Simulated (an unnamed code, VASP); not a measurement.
Two plane-wave programs on WSe2

Contents of INCAR:

```
SYSTEM = WSe2
ALGO = Normal
EDIFF = 1E-6
ENCUT = 520
GGA = PE
ISIF = 2
ISMEAR = -1
LASPH = .True.
LCHARG = .False.
LREAL = .False.
LWAVE = .False.
NBANDS = 20
NELM = 80
PREC = Accurate
SIGMA = 0.02
```

Contents of KPOINTS:

```
k-points
0
Gamma
  12 12 4
  0 0 0
```

File POSCAR:

```
WSe2
1.0
    3.2972127305      0.0000000000      0.0000000000
   -1.6486063653      2.8554699863      0.0000000000
    0.0000000000      0.0000000000      6.8818093136
W Se
1 2
Direct
    0.0000000000      0.0000000000      0.0000000000
    0.3333333333      0.6666666667      0.2412090831
    0.3333333333      0.6666666667      0.7587909169
```

Input for the unnamed code:

```yaml
crystal:
  lattice:
    - [3.2972127305, 0.0, 0.0]
    - [-1.6486063653, 2.8554699863, 0.0]
    - [0.0, 0.0, 6.8818093136]
  atoms:
    - { symbol: W, position: [0.0, 0.0, 0.0] }
    - { symbol: Se, position: [0.3333333333, 0.6666666667, 0.2412090831] }
    - { symbol: Se, position: [0.3333333333, 0.6666666667, 0.7587909169] }
kpoints:
  mp_grid: { grid: [12, 12, 4] }
  band_path:
    path:
      - [0.0, 0.0, 0.0]
      - [0.5, 0.0, 0.0]
      - [0.3333333333, 0.3333333333, 0.0]
      - [0.0, 0.0, 0.5]
      - [0.5, 0.0, 0.5]
      - [0.3333333333, 0.3333333333, 0.5]
      - [0.177083, 0.177083, 0.0]
    npoints: 1
hamiltonian:
  xc: pbe
scf:
  occupations: { method: fermi_dirac, width: 0.02 }
  n_extra_bands: 4
output:
  forces: true
  stress: true
  eigenvalues: true
```

Change from the starting cell: uniaxial_z strain -4.2%.

Alike in both runs: task single point; functional PBE; k mesh 12 × 12 × 4; occupations fermi-dirac, width 0.02 eV; no spin polarisation.

```csv
,VASP,unnamed code
version,VASP 6.6.1,unnamed code
potentials or method,"VASP PAW PBE potentials, release 64 (W_sv, Se)","plane waves, PAW"
plane-wave cutoff (eV),520,420
valence electrons in the cell,26,46
```

|  | VASP | unnamed code | unnamed code less VASP |
| --- | --- | --- | --- |
| gap on the k mesh at the Fermi level (eV) | 1.16 | 1.16 | +0.004 |
| pressure (GPa) | 4.5 | 4.2 | -0.31 |
| traceless stress, the component that is largest in VASP (GPa) | 2.24 | 2.16 | -0.076 |
| rms of the force components (eV/Å) | 0.163 | 0.139 | -0.0232 |

Atom by atom the forces differ by 0.023 eV/Å (rms over components). With one functional, cell and mesh, what is left measures potentials, basis and numerics. VASP's potentials hold 26 valence electrons a cell and the unnamed code's 46, so a difference there can come from the potentials and not from the codes.

Neither program's run includes spin-orbit coupling.

Cost of the runs:

- unnamed code: 2.8 s of wall time on 4 threads of an Arm Neoverse V1, started by `dft run input.yaml --threads 4 --pin off --max-ram 5529MiB --backend cpu --events-out ev --progress --plain --runs-dir out`.

Each time is that of a single run on a shared host, so it is rough. A run may also have computed things that aren't shown. The unnamed code was a development build.
